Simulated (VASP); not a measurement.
Set up this calculation in VASP 6.6.1, as the native input.

| Quantity | Value |
| --- | --- |
| Task | single point |
| Functional | LDA |
| Potentials or basis | VASP PAW LDA potentials, release 64 (Al, Ga_d) |
| Cutoff | 520 eV |
| k mesh | 2 × 2 × 2 |
| Occupations | gaussian, width 0.05 eV |
| Spin | no spin polarisation |
| Dipole correction | no |
| Further INCAR settings | LREAL = Auto; ALGO = Normal; EDIFF = 1e-07; NBANDS = 76 |

The structure of Al32Ga (a cell with a defect) lies in POSCAR:

```
Al32Ga
1.0
    8.1000000000      0.0000000000      0.0000000000
    0.0000000000      8.1000000000      0.0000000000
    0.0000000000      0.0000000000      8.1000000000
Al Ga
32 1
Direct
    0.5117545679     -0.0218492593     -0.0000846914
    0.7294006173      0.2271728395     -0.0000900000
    0.7545377778      0.0011703704      0.2536151852
    0.0017766667      0.0063140741     -0.0000967901
    0.2839582716      0.1944134568     -0.0001583951
    0.5244708642      0.5043371605     -0.0001520988
    0.7546772840      0.7707958025     -0.0001702469
    0.2499086420     -0.0026046914      0.2588520988
    0.5048792593      0.2457200000      0.2626093827
    0.7412323457      0.5008187654      0.2712991358
    0.5032174074     -0.0025451852      0.4999187654
    0.7599134568      0.2458413580      0.4998765432
    0.7544349383      0.0012004938      0.7461432099
   -0.0982143210      0.4946581481     -0.0001475309
    0.2519291358      0.7771656790     -0.0002888889
    0.0047025926      0.2568550617      0.2431075309
    0.2581316049      0.5054040741      0.2939508642
    0.5030951852      0.7502906173      0.2533353086
    0.0018262963      0.0011559259      0.4998555556
    0.2455628395      0.2419997531      0.4999328395
    0.5066600000      0.5007680247      0.4999635802
    0.7519125926      0.7555903704      0.4998779012
    0.2499404938     -0.0025591358      0.7408424691
    0.5048249383      0.2458372840      0.7372625926
    0.7413234568      0.5008567901      0.7284645679
   -0.0003027160      0.7514266667      0.2515961728
   -0.0035816049      0.5009898765      0.4999081481
    0.2506455556      0.7623225926      0.4998959259
    0.0045741975      0.2566011111      0.7564806173
    0.2580371605      0.5055129630      0.7061918519
    0.5030729630      0.7502729630      0.7464446914
   -0.0004022222      0.7516634568      0.7480033333
    0.1949144444      0.4755050617      0.0001791358
```

One way to write it, as run:

INCAR

```
PREC = Accurate
ENCUT = 520
EDIFF = 1E-7
ISMEAR = 0
SIGMA = 0.05
LREAL = Auto
LASPH = True
NELM = 60
ALGO = Normal
ISIF = 2
LWAVE = False
LCHARG = False
NBANDS = 76
```

KPOINTS

```
Automatic mesh
0
Gamma
  2 2 2
```

Potentials or basis: VASP PAW LDA potentials, release 64 (Al, Ga_d).

Run with:

```sh
$ cat potpaw_LDA.64/Al/POTCAR potpaw_LDA.64/Ga_d/POTCAR > POTCAR
$ mpirun -np 1 vasp_std > vasp.out
```

It gave:

```
Pressure               : 0.8 GPa
Largest force          : 0.227 eV/Å
Band gap on the k mesh : zero (an odd number of electrons rules out a gap without spin polarisation)
```

Caveat: the k points lie up to 0.39 Å⁻¹ apart, too coarse for converged energies and pressures of a metal.

Run time: 3.4 min on 1 thread of Intel(R) Xeon(R) 6975P-C (Granite Rapids) (shared host), peak memory 0.49 GiB.
